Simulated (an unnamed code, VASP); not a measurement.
Si in VASP and in the unnamed code

The input INCAR:

```
SYSTEM = Si
  PREC = Accurate
  ENCUT = 520
  EDIFF = 1E-7
  ISMEAR = 0
  SIGMA = 0.15
  LREAL = .False.
  LASPH = .True.
  NELM = 60
  ALGO = Normal
  ISIF = 2
  LWAVE = .False.
  LCHARG = .True.
  LELF = .True.
  LVHAR = .True.
  NBANDS = 26
```

The input KPOINTS:

```
regular mesh
0
Gamma
  8 8 8
  0 0 0
```

The input POSCAR:

```
Si
1.0
   -3.3329499614      3.3329499614      3.2836945433
    3.3329499614     -3.3329499614      3.2836945433
    3.3329499614      3.3329499614     -3.2836945433
Si
8
Direct
    0.2044837085      0.2044837085      0.2044837085
    0.5000000000      0.0000000000      0.2955162915
    0.2955162915      0.5000000000      0.0000000000
    0.0000000000      0.2955162915      0.5000000000
    0.7955162915      0.7955162915      0.7955162915
    0.5000000000      0.0000000000      0.7044837085
    0.7044837085      0.5000000000      0.0000000000
    0.0000000000      0.7044837085      0.5000000000
```

Input for the unnamed code:

```yaml
crystal:
  lattice:
    - [-3.3329499614, 3.3329499614, 3.2836945433]
    - [3.3329499614, -3.3329499614, 3.2836945433]
    - [3.3329499614, 3.3329499614, -3.2836945433]
  atoms:
    - { symbol: Si, position: [0.2044837085, 0.2044837085, 0.2044837085] }
    - { symbol: Si, position: [0.5, 0.0, 0.2955162915] }
    - { symbol: Si, position: [0.2955162915, 0.5, 0.0] }
    - { symbol: Si, position: [0.0, 0.2955162915, 0.5] }
    - { symbol: Si, position: [0.7955162915, 0.7955162915, 0.7955162915] }
    - { symbol: Si, position: [0.5, 0.0, 0.7044837085] }
    - { symbol: Si, position: [0.7044837085, 0.5, 0.0] }
    - { symbol: Si, position: [0.0, 0.7044837085, 0.5] }
basis:
  ecutwfc: 420
kpoints:
  mp_grid: { grid: [8, 8, 8] }
hamiltonian:
  xc: lda
scf:
  occupations: { method: gaussian, width: 0.15 }
output:
  forces: true
  stress: true
  eigenvalues: true
```

Change from the starting cell: strain +0.015 along x and y, +0.000 along z, atoms carried along.

Alike in both runs: task single point; functional LDA; k mesh 8 × 8 × 8; occupations gaussian, width 0.15 eV; no spin polarisation.

|  | VASP | unnamed code |
| --- | --- | --- |
| version | VASP 6.6.1 | unnamed code |
| potentials or method | VASP PAW LDA potentials, release 64 (Si) | scalar-relativistic, plane waves, PAW |
| plane-wave cutoff (eV) | 520 | 420 |
| valence electrons in the cell | 32 | 32 |

|  | VASP | unnamed code | unnamed code less VASP |
| --- | --- | --- | --- |
| gap on the k mesh at the Fermi level (eV) | none | none | - |
| pressure (GPa) | -2.9 | -2.9 | -0.04 |
| traceless stress, the component that is largest in VASP (GPa) | 1.42 | 1.42 | -0.004 |
| rms of the force components (eV/Å) | 0.083 | 0.087 | +0.0031 |

LDA's correlation is that of Perdew and Zunger in VASP and of Perdew and Wang (1992) in the unnamed code. Atom by atom the forces differ by 0.004 eV/Å (rms over components). A gap of «none» marks a metal or a gap that the smearing closes.

Time and hardware:

|  | VASP | unnamed code |
| --- | --- | --- |
| wall time | not given | 31 s |
| run on | 1 core | 2 threads |
| processor | Intel Xeon Platinum 8488C (Sapphire Rapids) | AMD EPYC (Zen 3) |
| launch command | `mpirun -np 1 vasp_std > vasp.out` | `dft run input.yaml --threads 2 --pin off --max-ram 5120MiB --backend cpu --events-out ev --progress --plain --runs-dir out` |

Each time is that of a single run on a shared host, so it is rough. A run may also have computed things that aren't shown. The unnamed code was a development build. These times show the scale of the cost.
